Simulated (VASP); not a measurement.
# Bi2O2Cl2 (Bi2(O)2(Cl)2) in VASP: single point with PBE

Aim: the single point of Bi2O2Cl2 (Bi2(O)2(Cl)2) with PBE.

Program: VASP 6.6.1. These are calculated values, not measurements. Logs are shortened: lines on timing, memory, paths and dates and some standing lists are left out, and cuts for length are marked.

### 1 The cell of the first run

The cell holds a molecule in a box, 6 atoms: a = 11.800 Å, b = 11.420 Å, c = 13.540 Å, α = 90.00°, β = 90.00°, γ = 90.00°.

### 2 Single point, PBE

Contents of INCAR:

```
PREC = Accurate ; ENCUT = 520
EDIFF = 1E-6 ; ISMEAR = 0
SIGMA = 0.01 ; LREAL = F
LASPH = T ; NELM = 60
ALGO = Normal ; ISIF = 2
LWAVE = F ; LCHARG = F
GGA = PE ; NBANDS = 37
```

Contents of KPOINTS:

```
Automatic mesh
0
Gamma
  1 1 1
```

Contents of POSCAR:

```
BiClO
1.0
   11.8000000000      0.0000000000      0.0000000000
    0.0000000000     11.4200000000      0.0000000000
    0.0000000000      0.0000000000     13.5400000000
Bi O Cl
2 2 2
Direct
    0.5000678000      0.3943765300      0.6192592300
    0.5000678000      0.3943765300      0.3807710500
    0.6187796600      0.3940455300      0.5000147700
    0.3813559300      0.3940455300      0.5000147700
    0.5000678000      0.6057285500      0.6676816800
    0.5000678000      0.6057285500      0.3323486000
```

Potentials or basis: VASP PAW PBE potentials, release 64 (Bi_d, O, Cl).

Launch:

```console
$ cat potpaw_PBE.64/Bi_d/POTCAR potpaw_PBE.64/O/POTCAR potpaw_PBE.64/Cl/POTCAR > POTCAR
$ mpirun -np 1 vasp_gam > vasp.out
```

OUTCAR:

```text
PREC = Accurate
   ENCUT = 520
   EDIFF = 1E-6
   ISMEAR = 0
   LREAL = F
   LASPH = T
   NELM = 60
   ISIF = 2
   GGA = PE

 ion  position               nearest neighbor table
   1  0.500  0.394  0.619-   3 2.14   4 2.14   5 2.50   2 3.23
   2  0.500  0.394  0.381-   3 2.14   4 2.14   6 2.50   1 3.23
   3  0.619  0.394  0.500-   2 2.14   1 2.14
   4  0.381  0.394  0.500-   2 2.14   1 2.14
   5  0.500  0.606  0.668-   1 2.50
   6  0.500  0.606  0.332-   2 2.50

  LATTYP: Found a simple orthorhombic cell.
 ALAT       =    11.4200000000
 B/A-ratio  =     1.0332749562
 C/A-ratio  =     1.1856392294

  Lattice vectors:

 A1 = (   0.0000000000, -11.4200000000,   0.0000000000)
 A2 = (  11.8000000000,   0.0000000000,   0.0000000000)
 A3 = (   0.0000000000,   0.0000000000,  13.5400000000)

Analysis of symmetry for initial positions (statically):
=====================================================================
 Subroutine PRICEL returns:
 Original cell was already a primitive cell.

 Routine SETGRP: Setting up the symmetry group for a
 simple orthorhombic supercell.

 Subroutine GETGRP returns: Found  4 space group operations
 (whereof  1 operations were pure point group operations)
 out of a pool of  8 trial point group operations.

The static configuration has the point symmetry C_1 .
 The point group associated with its full space group is C_2v.

Analysis of symmetry for dynamics (positions and initial velocities):
=====================================================================
 Subroutine PRICEL returns:
 Original cell was already a primitive cell.

 Routine SETGRP: Setting up the symmetry group for a
 simple orthorhombic supercell.

 Subroutine GETGRP returns: Found  4 space group operations
 (whereof  1 operations were pure point group operations)
 out of a pool of  8 trial point group operations.

The dynamic configuration has the point symmetry C_1 .
 The point group associated with its full space group is C_2v.

 Subroutine INISYM returns: Found  4 space group operations
 (whereof  1 operations are pure point group operations),
 and found     1 'primitive' translations

----------------------------------------------------------------------------------------

                                     Primitive cell

  volume of cell :    1824.5962

  direct lattice vectors                    reciprocal lattice vectors
    11.800000000  0.000000000  0.000000000     0.084745763  0.000000000  0.000000000
     0.000000000 11.420000000  0.000000000     0.000000000  0.087565674  0.000000000
     0.000000000  0.000000000 13.540000000     0.000000000  0.000000000  0.073855244

  length of vectors
    11.800000000 11.420000000 13.540000000     0.084745763  0.087565674  0.073855244

  position of ions in fractional coordinates (direct lattice)
     0.500067800  0.394376530  0.619259230
     0.500067800  0.394376530  0.380771050
     0.618779660  0.394045530  0.500014770
     0.381355930  0.394045530  0.500014770
     0.500067800  0.605728550  0.667681680
     0.500067800  0.605728550  0.332348600

  ion indices of the primitive-cell ions
   primitive index   ion index
                 1           1
                 2           2
                 3           3
                 4           4
                 5           5
                 6           6

----------------------------------------------------------------------------------------

 KPOINTS: Automatic mesh

Automatic generation of k-mesh.
 Grid dimensions read from file:
 generate k-points for:    1    1    1

 Generating k-lattice:

  Cartesian coordinates                     Fractional coordinates (reciprocal lattice)
     0.084745763  0.000000000  0.000000000     1.000000000  0.000000000  0.000000000
     0.000000000  0.087565674  0.000000000     0.000000000  1.000000000  0.000000000
     0.000000000  0.000000000  0.073855244     0.000000000  0.000000000  1.000000000

  Length of vectors
     0.084745763  0.087565674  0.073855244

  Shift w.r.t. Gamma in fractional coordinates (k-lattice)
     0.000000000  0.000000000  0.000000000

 Subroutine IBZKPT returns following result:
 ===========================================

 Found      1 irreducible k-points:

 Following reciprocal coordinates:
            Coordinates               Weight
  0.000000  0.000000  0.000000      1.000000
   k-points           NKPTS =      1   k-points in BZ     NKDIM =      1   number of bands    NBANDS=     37
   number of dos      NEDOS =    301   number of ions     NIONS =      6
   total plane-waves  NPLWV = 874800
   dimension x,y,z NGX =    90 NGY =   90 NGZ =  108
   dimension x,y,z NGXF=   180 NGYF=  180 NGZF=  216
   ions per type =               2   2   2
   NGX,Y,Z   is equivalent  to a cutoff of  12.68, 13.10, 13.26 a.u.
   NGXF,Y,Z  is equivalent  to a cutoff of  25.36, 26.20, 26.52 a.u.
 SYSTEM =  unknown system
   PREC   = accura    normal or accurate (medium, high low for compatibility)
   ISTART =      0    job   : 0-new  1-cont  2-samecut
   ICHARG =      2    charge: 1-file 2-atom 10-const
   ISPIN  =      1    spin polarized calculation?
   LNONCOLLINEAR =      F non collinear calculations
   LSORBIT =      F    spin-orbit coupling
   LASPH  =      T    aspherical Exc in radial PAW
   ENCUT  =  520.0 eV  38.22 Ry    6.18 a.u.  21.94 21.23 25.18*2*pi/ulx,y,z
   NELM   =     60;   NELMIN=  2; NELMDL= -5     # of ELM steps
   EDIFF  = 0.1E-05   stopping-criterion for ELM
   LREAL  =      F    real-space projection
   EDIFFG = 0.1E-04   stopping-criterion for IOM
   NSW    =      0    number of steps for IOM
   IBRION =     -1    ionic relax: 0-MD 1-quasi-New 2-CG
   NFREE  =      0    steps in history (QN), initial steepest desc. (CG)
   ISIF   =      2    stress and relaxation
   ISYM   =      2    0-nonsym 1-usesym 2-fastsym
   POTIM  = 0.5000    time-step for ionic-motion
   TEBEG  =    0.0;   TEEND  =   0.0 temperature during run
   PSTRESS=    0.0 pullay stress
   NELECT =      56.0000    total number of electrons
   NUPDOWN=      -1.0000    fix difference up-down
   EMIN   =  10.00;   EMAX   =-10.00  energy-range for DOS
   EFERMI =   0.00;   METHOD = LEGACY
   ISMEAR =     0;   SIGMA  =   0.01  broadening in eV -4-tet -1-fermi 0-gaus
   EFERMI_NEDOS =   21; number of points for ismear=-14 and -15
   IALGO  =     38    algorithm
   IMIX   =      4    mixing-type and parameters
     AMIX     =   0.40;   BMIX     =  1.00
     AMIX_MAG =   1.60;   BMIX_MAG =  1.00
  volume/ion in A,a.u.               =     304.10      2052.16
  Fermi-wavevector in a.u.,A,eV,Ry     =   0.512565  0.968607  3.574556  0.262722
  Thomas-Fermi vector in A             =   1.526610
   LORBIT       =      0    0 simple, 1 ext, 2 COOP (PROOUT), +10 PAW based schemes
   GGA     = PE    functional components
   LHFCALC =     F    Hartree Fock is set to
   AEXX    =    0.0000 exact exchange contribution
   IVDW    =     0    specifies the selected vdW correction
   LEPSILON=     F    determine dielectric tensor
   LRPA    =     F    only Hartree local field effects (RPA)
 non-spin polarized calculation
 Gauss-broadening in eV      SIGMA  =   0.01
  energy-cutoff  :      520.00
  volume of cell :     1824.60
 maximum number of plane-waves:     24572
 NGX is ok and might be reduce to    90
   NGX = 43   NGY = 43   NGZ = 51

 number of electron      56.0000008 magnetization

 Free energy of the ion-electron system (eV)
  ---------------------------------------------------
  ext. energy  EPLUGINS =         0.00000000
  ---------------------------------------------------
  free energy    TOTEN  =       -26.34520897 eV

  energy without entropy =      -26.34520897  energy(sigma->0) =      -26.34520897

 E-fermi :  -6.1661     XC(G=0):  -1.2909

 val. band max:       -6.2566637736   @ k =   0.0000   0.0000   0.0000
 cond. band min:      -2.8618358505   @ k =   0.0000   0.0000   0.0000
 fundamental gap:      3.3948279231
 Fermi energy:        -6.1660545935

 k-point     1 :       0.0000    0.0000    0.0000
  band No.  band energies     occupation
      1     -27.9823      2.00000
      2     -27.9132      2.00000
      3     -27.8087      2.00000
      4     -27.7521      2.00000
      5     -27.7451      2.00000
      6     -27.7438      2.00000
      7     -27.6860      2.00000
      8     -27.6733      2.00000
      9     -27.6200      2.00000
     10     -27.5564      2.00000
     11     -22.6916      2.00000
     12     -21.2465      2.00000
     13     -19.1127      2.00000
     14     -19.0133      2.00000
     15     -15.0777      2.00000
     16     -13.8996      2.00000
     17      -8.8046      2.00000
     18      -8.6953      2.00000
     19      -8.2374      2.00000
     20      -8.1507      2.00000
     21      -7.1158      2.00000
     22      -6.9743      2.00000
     23      -6.7094      2.00000
     24      -6.6992      2.00000
     25      -6.3556      2.00000
     26      -6.3316      2.00000
     27      -6.3152      2.00000
     28      -6.2567      2.00000
     29      -2.8618      0.00000
     30      -1.8951      0.00000
     31      -1.6875      0.00000
     32      -1.1069      0.00000
     33      -1.0535      0.00000
     34      -0.7632      0.00000
     35       0.0465      0.00000
     36       1.0530      0.00000
     37       1.0963      0.00000

------------------------ aborting loop because EDIFF is reached ----------------------------------------

  FORCE on cell =-STRESS in cart. coord.  units (eV):
  Direction    XX          YY          ZZ          XY          YZ          ZX
  --------------------------------------------------------------------------------------
  -------------------------------------------------------------------------------------
  Total       -1.5959943     -1.4097962     -2.8210866      0.0000000      0.0000000      0.0000000
  in kB       -1.4014420     -1.2379415     -2.4771952      0.0000000      0.0000000      0.0000000
  external PRESSURE =      -1.7055262 kB  Pullay stress =       0.0000000 kB

 VOLUME and BASIS-vectors are now :
 -----------------------------------------------------------------------------
  energy-cutoff  :      520.00
  volume of cell :     1824.60
      direct lattice vectors                 reciprocal lattice vectors
    11.800000000  0.000000000  0.000000000     0.084745763  0.000000000  0.000000000
     0.000000000 11.420000000  0.000000000     0.000000000  0.087565674  0.000000000
     0.000000000  0.000000000 13.540000000     0.000000000  0.000000000  0.073855244

 POSITION                                       TOTAL-FORCE (eV/Angst)
 -----------------------------------------------------------------------------------
      5.90080      4.50378      8.38477        -0.000000      0.190035     -0.712431
      5.90080      4.50378      5.15564        -0.000000      0.190035      0.712431
      7.30160      4.50000      6.77020        -0.542395      0.057258      0.000000
      4.50000      4.50000      6.77020         0.542395      0.057258      0.000000
      5.90080      6.91742      9.04041        -0.000000     -0.247293     -0.099345
      5.90080      6.91742      4.50000        -0.000000     -0.247293      0.099345
 -----------------------------------------------------------------------------------
    total drift:                                0.000132      0.000477      0.012487

  FREE ENERGIE OF THE ION-ELECTRON SYSTEM (eV)
  ---------------------------------------------------
  free  energy   TOTEN  =       -26.3452089700 eV

  energy  without entropy=      -26.3452089700  energy(sigma->0) =      -26.34520897
```

It took 2.2 min on 1 thread of Intel Xeon 6975P-C (Granite Rapids), shared host; peak memory 1.4 GiB.

Results:

```yaml
Free_energy: -26.3452 eV
Largest_force: 0.737 eV/Å
Gap_between_the_frontier_levels: 3.39 eV
```

Forces on the atoms (eV/Å):
```
Bi   0.000  0.190 -0.712
Bi   0.000  0.190  0.712
O   -0.542  0.057  0.000
O    0.542  0.057  0.000
Cl   0.000 -0.247 -0.099
Cl   0.000 -0.247  0.099
```

Levels at points of the mesh, in eV from the valence-band top:
```tsv
k point	band 25	band 26	band 27	band 28	band 29	band 30	band 31	band 32
(0.00, 0.00, 0.00)	-0.10	-0.07	-0.06	0.00	3.39	4.36	4.57	5.15
```

Caveat: spin-orbit coupling is left out, which moves the levels of the heavy elements.
